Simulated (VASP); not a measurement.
# GaN (P6_3mc) in VASP: single point with HSE06

Aim: the single point of GaN with HSE06.

Everything below comes from runs of VASP 6.6.1. Logs are shortened: lines on timing, memory, paths and dates and some standing lists are left out, and cuts for length are marked.

## (1) The cell of the first run

Symmetry: P6_3mc, No. 186, hexagonal system. Conventional cell: a = 3.183 Å, b = 3.183 Å, c = 5.184 Å, α = 90.00°, β = 90.00°, γ = 120.00°. Within 2.6 Å of Ga (site symmetry 3m) lie 4 N at 1.95 Å. Within 2.6 Å of N (site symmetry 3m) lie 4 Ga at 1.95 Å.

## (2) Single point, HSE06

The input, POSCAR:

```
GaN
1.0
    3.1831494054      0.0000000000      0.0000000000
   -1.5915747027      2.7566882491      0.0000000000
    0.0000000000      0.0000000000      5.1836254809
Ga N
2 2
Direct
    0.3333333333      0.6666666667     -0.0008868069
    0.6666666667      0.3333333333      0.4991131931
    0.3333333333      0.6666666667      0.3758868069
    0.6666666667      0.3333333333      0.8758868069
```

The input, INCAR.step1:

```
  PREC = Accurate
  ENCUT = 520
  EDIFF = 1E-5
  ISMEAR = 0
  SIGMA = 0.01
  LREAL = False
  LASPH = True
  NELM = 80
  ALGO = Normal
  ISIF = 2
  LWAVE = True
  LCHARG = False
  NBANDS = 26
  GGA = PE
  KPAR = 2
```

The input, INCAR.step2:

```
  PREC = Accurate
  ENCUT = 520
  EDIFF = 1E-7
  ISMEAR = 0
  SIGMA = 0.01
  LREAL = False
  LASPH = True
  NELM = 80
  ALGO = Normal
  ISIF = 2
  LWAVE = False
  LCHARG = False
  GGA = PE
  LHFCALC = True
  HFSCREEN = 0.2079
  PRECFOCK = Normal
  NBANDS = 26
  ISTART = 1
  KPAR = 2
```

The input, KPOINTS:

```
Automatic mesh
0
Gamma
  6 6 4
```

Potentials or basis: VASP PAW PBE potentials, release 64 (Ga_d, N).

On the command line:

```console
> cat potpaw_PBE.64/Ga_d/POTCAR potpaw_PBE.64/N/POTCAR > POTCAR
> cp INCAR.step1 INCAR
> mpirun -np 2 vasp_std > vasp.out
> cp INCAR.step2 INCAR
> mpirun -np 2 vasp_std > vasp.out
```

OUTCAR:

```text
PREC = Accurate
   ENCUT = 520
   EDIFF = 1E-7
   ISMEAR = 0
   LREAL = False
   LASPH = True
   NELM = 80
   ISIF = 2
   GGA = PE
   LHFCALC = True
   HFSCREEN = 0.2079
   PRECFOCK = Normal
   ISTART = 1

 ion  position               nearest neighbor table
   1  0.333  0.667  0.999-   4 1.95   4 1.95   4 1.95   3 1.95
   2  0.667  0.333  0.499-   3 1.95   3 1.95   3 1.95   4 1.95
   3  0.333  0.667  0.376-   2 1.95   2 1.95   2 1.95   1 1.95
   4  0.667  0.333  0.876-   1 1.95   1 1.95   1 1.95   2 1.95

  LATTYP: Found a hexagonal cell.
 ALAT       =     3.1831494054
 C/A-ratio  =     1.6284581151

  Lattice vectors:

 A1 = (   3.1831494054,   0.0000000000,   0.0000000000)
 A2 = (  -1.5915747027,   2.7566882491,   0.0000000000)
 A3 = (   0.0000000000,   0.0000000000,   5.1836254809)

Analysis of symmetry for initial positions (statically):
=====================================================================
 Subroutine PRICEL returns:
 Original cell was already a primitive cell.

 Routine SETGRP: Setting up the symmetry group for a
 hexagonal supercell.

 Subroutine GETGRP returns: Found 12 space group operations
 (whereof  6 operations were pure point group operations)
 out of a pool of 24 trial point group operations.

The static configuration has the point symmetry C_3v.
 The point group associated with its full space group is C_6v.

Analysis of symmetry for dynamics (positions and initial velocities):
=====================================================================
 Subroutine PRICEL returns:
 Original cell was already a primitive cell.

 Routine SETGRP: Setting up the symmetry group for a
 hexagonal supercell.

 Subroutine GETGRP returns: Found 12 space group operations
 (whereof  6 operations were pure point group operations)
 out of a pool of 24 trial point group operations.

The dynamic configuration has the point symmetry C_3v.
 The point group associated with its full space group is C_6v.

 Subroutine INISYM returns: Found 12 space group operations
 (whereof  6 operations are pure point group operations),
 and found     1 'primitive' translations

----------------------------------------------------------------------------------------

                                     Primitive cell

  volume of cell :      45.4861

  direct lattice vectors                    reciprocal lattice vectors
     3.183149405  0.000000000  0.000000000     0.314154277  0.181377056  0.000000000
    -1.591574703  2.756688249  0.000000000     0.000000000  0.362754113  0.000000000
     0.000000000  0.000000000  5.183625481     0.000000000  0.000000000  0.192915172

  length of vectors
     3.183149405  3.183149405  5.183625481     0.362754113  0.362754113  0.192915172

  position of ions in fractional coordinates (direct lattice)
     0.333333333  0.666666667  0.999113193
     0.666666667  0.333333333  0.499113193
     0.333333333  0.666666667  0.375886807
     0.666666667  0.333333333  0.875886807

  ion indices of the primitive-cell ions
   primitive index   ion index
                 1           1
                 2           2
                 3           3
                 4           4

----------------------------------------------------------------------------------------

 KPOINTS: Automatic mesh

Automatic generation of k-mesh.
 Grid dimensions read from file:
 generate k-points for:    6    6    4

 Generating k-lattice:

  Cartesian coordinates                     Fractional coordinates (reciprocal lattice)
     0.052359046  0.030229509  0.000000000     0.166666667  0.000000000  0.000000000
     0.000000000  0.060459019  0.000000000     0.000000000  0.166666667  0.000000000
     0.000000000  0.000000000  0.048228793     0.000000000  0.000000000  0.250000000

  Length of vectors
     0.060459019  0.060459019  0.048228793

  Shift w.r.t. Gamma in fractional coordinates (k-lattice)
     0.000000000  0.000000000  0.000000000

 Subroutine IBZKPT returns following result:
 ===========================================

 Found     21 irreducible k-points:

 Following reciprocal coordinates:
            Coordinates               Weight
  0.000000  0.000000  0.000000      1.000000
  0.166667 -0.000000  0.000000      6.000000
  0.333333  0.000000  0.000000      6.000000
  0.500000 -0.000000  0.000000      3.000000
  0.166667  0.166667  0.000000      6.000000
  0.333333  0.166667  0.000000     12.000000
[... 13 lines left out ...]
  0.333333  0.166667  0.500000     12.000000
  0.333333  0.333333  0.500000      2.000000
   k-points           NKPTS =     21   k-points in BZ     NKDIM =    144   number of bands    NBANDS=     26
   number of dos      NEDOS =    301   number of ions     NIONS =      4
   total plane-waves  NPLWV =  23040
   dimension x,y,z NGX =    24 NGY =   24 NGZ =   40
   dimension x,y,z NGXF=    48 NGYF=   48 NGZF=   80
   ions per type =               2   2
   NGX,Y,Z   is equivalent  to a cutoff of  12.53, 12.53, 12.83 a.u.
   NGXF,Y,Z  is equivalent  to a cutoff of  25.07, 25.07, 25.66 a.u.
 SYSTEM =  unknown system
   PREC   = accura    normal or accurate (medium, high low for compatibility)
   ISTART =      1    job   : 0-new  1-cont  2-samecut
   ICHARG =      0    charge: 1-file 2-atom 10-const
   ISPIN  =      1    spin polarized calculation?
   LNONCOLLINEAR =      F non collinear calculations
   LSORBIT =      F    spin-orbit coupling
   LASPH  =      T    aspherical Exc in radial PAW
   ENCUT  =  520.0 eV  38.22 Ry    6.18 a.u.   5.92  5.92  9.64*2*pi/ulx,y,z
   NELM   =     80;   NELMIN=  2; NELMDL=  0     # of ELM steps
   EDIFF  = 0.1E-06   stopping-criterion for ELM
   LREAL  =      F    real-space projection
   EDIFFG = 0.1E-05   stopping-criterion for IOM
   NSW    =      0    number of steps for IOM
   IBRION =     -1    ionic relax: 0-MD 1-quasi-New 2-CG
   NFREE  =      0    steps in history (QN), initial steepest desc. (CG)
   ISIF   =      2    stress and relaxation
   ISYM   =      3    0-nonsym 1-usesym 2-fastsym
   POTIM  = 0.5000    time-step for ionic-motion
   TEBEG  =    0.0;   TEEND  =   0.0 temperature during run
   PSTRESS=    0.0 pullay stress
   NELECT =      36.0000    total number of electrons
   NUPDOWN=      -1.0000    fix difference up-down
   EMIN   =  10.00;   EMAX   =-10.00  energy-range for DOS
   EFERMI =   0.00;   METHOD = LEGACY
   ISMEAR =     0;   SIGMA  =   0.01  broadening in eV -4-tet -1-fermi 0-gaus
   EFERMI_NEDOS =   21; number of points for ismear=-14 and -15
   IALGO  =     38    algorithm
   IMIX   =      1    mixing-type and parameters
     AMIX     =   0.40;   BMIX     =  1.00
     AMIX_MAG =   1.60;   BMIX_MAG =  1.00
  volume/ion in A,a.u.               =      11.37        76.74
  Fermi-wavevector in a.u.,A,eV,Ry     =   1.514315  2.861640 31.200200  2.293150
  Thomas-Fermi vector in A             =   2.623989
   LORBIT       =      0    0 simple, 1 ext, 2 COOP (PROOUT), +10 PAW based schemes
   GGA     = PE    functional components
   LHFCALC =     T    Hartree Fock is set to
   PRECFOCK=normal    Normal, Fast or Accurate (Low or Medium for compatibility)
   ENCUT4O =  -1.0   cutoff for four orbital integrals eV
   NKREDX  =     1    reduce k-point grid by
   NKREDY  =     1    reduce k-point grid by
   NKREDZ  =     1    reduce k-point grid by
   AEXX    =    0.2500 exact exchange contribution
   HFSCREEN=    0.2079 screening length (either q_TF or 0.3 A-1)
   HFSCREENC=   0.2079 screening length for correlation (either q_TF or 0.3 A-1)
   ENCUTFOCK=  -1.0 apply spherical cutoff to Coloumb kernel
   IVDW    =     0    specifies the selected vdW correction
   LEPSILON=     F    determine dielectric tensor
   LRPA    =     F    only Hartree local field effects (RPA)
 non-spin polarized calculation
 Gauss-broadening in eV      SIGMA  =   0.01
  energy-cutoff  :      520.00
  volume of cell :       45.49
 maximum number of plane-waves:      1248
 NGX is ok and might be reduce to    24

 number of electron      35.9999993 magnetization

 Free energy of the ion-electron system (eV)
  ---------------------------------------------------
  ext. energy  EPLUGINS =         0.00000000
  ---------------------------------------------------
  free energy    TOTEN  =       -29.51678057 eV

  energy without entropy =      -29.51678057  energy(sigma->0) =      -29.51678057

 E-fermi :   4.5879     XC(G=0):  -9.5814

 val. band max:        4.5421397086   @ k =   0.0000   0.0000   0.0000
 cond. band min:       7.7567210473   @ k =   0.0000   0.0000   0.0000
 fundamental gap:      3.2145813387
 Fermi energy:         4.5878912032

 k-point     1 :       0.0000    0.0000    0.0000
  band No.  band energies     occupation
      1     -12.9830      2.00000
      2     -12.3434      2.00000
      3     -11.0274      2.00000
      4     -11.0106      2.00000
      5     -11.0106      2.00000
      6     -10.9500      2.00000
[... 18 lines left out ...]
     25      18.0085      0.00000
     26      18.0085      0.00000

 k-point     2 :       0.1667   -0.0000    0.0000
  band No.  band energies     occupation
      1     -12.7546      2.00000
      2     -12.3042      2.00000
      3     -10.9965      2.00000
      4     -10.9772      2.00000
      5     -10.9227      2.00000
      6     -10.9019      2.00000
[... 18 lines left out ...]
     25      17.6475      0.00000
     26      18.5842      0.00000

 k-point     3 :       0.3333    0.0000    0.0000
  band No.  band energies     occupation
      1     -12.4261      2.00000
      2     -12.2589      2.00000
      3     -10.9551      2.00000
      4     -10.9390      2.00000
      5     -10.8512      2.00000
      6     -10.8086      2.00000
[... 485 lines left out ...]
 k-point    20 :       0.3333    0.1667    0.5000
  band No.  band energies     occupation
      1     -12.2373      2.00000
      2     -12.2373      2.00000
      3     -10.9204      2.00000
      4     -10.9204      2.00000
      5     -10.8642      2.00000
      6     -10.8642      2.00000
[... 18 lines left out ...]
     25      18.7141      0.00000
     26      18.7141      0.00000

 k-point    21 :       0.3333    0.3333    0.5000
  band No.  band energies     occupation
      1     -12.2189      2.00000
      2     -12.2189      2.00000
      3     -10.8885      2.00000
      4     -10.8885      2.00000
      5     -10.8759      2.00000
      6     -10.8759      2.00000
[... 18 lines left out ...]
     25      20.0963      0.00000
     26      20.0968      0.00000

------------------------ aborting loop because EDIFF is reached ----------------------------------------

  FORCE on cell =-STRESS in cart. coord.  units (eV):
  Direction    XX          YY          ZZ          XY          YZ          ZX
  --------------------------------------------------------------------------------------
  -------------------------------------------------------------------------------------
  Total       -0.0059231     -0.0059231     -0.0991245      0.0000000      0.0000000      0.0000000
  in kB       -0.2086318     -0.2086318     -3.4915105      0.0000000      0.0000000      0.0000000
  external PRESSURE =      -1.3029247 kB  Pullay stress =       0.0000000 kB

 VOLUME and BASIS-vectors are now :
 -----------------------------------------------------------------------------
  energy-cutoff  :      520.00
  volume of cell :       45.49
      direct lattice vectors                 reciprocal lattice vectors
     3.183149405  0.000000000  0.000000000     0.314154277  0.181377056  0.000000000
    -1.591574703  2.756688249  0.000000000     0.000000000  0.362754113  0.000000000
     0.000000000  0.000000000  5.183625481     0.000000000  0.000000000  0.192915172

 POSITION                                       TOTAL-FORCE (eV/Angst)
 -----------------------------------------------------------------------------------
     -0.00000      1.83779      5.17903        -0.000000      0.000000     -0.013936
      1.59157      0.91890      2.58722         0.000000     -0.000000     -0.013936
     -0.00000      1.83779      1.94846        -0.000000      0.000000      0.013936
      1.59157      0.91890      4.54027         0.000000     -0.000000      0.013936
 -----------------------------------------------------------------------------------
    total drift:                               -0.000001     -0.000001     -0.000772

  FREE ENERGIE OF THE ION-ELECTRON SYSTEM (eV)
  ---------------------------------------------------
  free  energy   TOTEN  =       -29.5167805681 eV

  energy  without entropy=      -29.5167805681  energy(sigma->0) =      -29.51678057
```

Wall time 1.7 h (2 MPI ranks of Intel Xeon Platinum 8259CL at 2.50GHz (Skylake/Cascade Lake), shared host); peak memory 0.28 GiB.

What came out:

- Free energy: -29.5168 eV
- Pressure: -0.1 GPa
- Largest force: 0.014 eV/Å
- Band gap on the k mesh: 3.21 eV

Forces in eV/Å, atoms in the order of the input:
```
Ga   0.000  0.000 -0.014
Ga   0.000  0.000 -0.014
N    0.000  0.000  0.014
N    0.000  0.000  0.014
```

Caveat: the PAW data sets were made with another functional, which shifts forces and pressure a little.
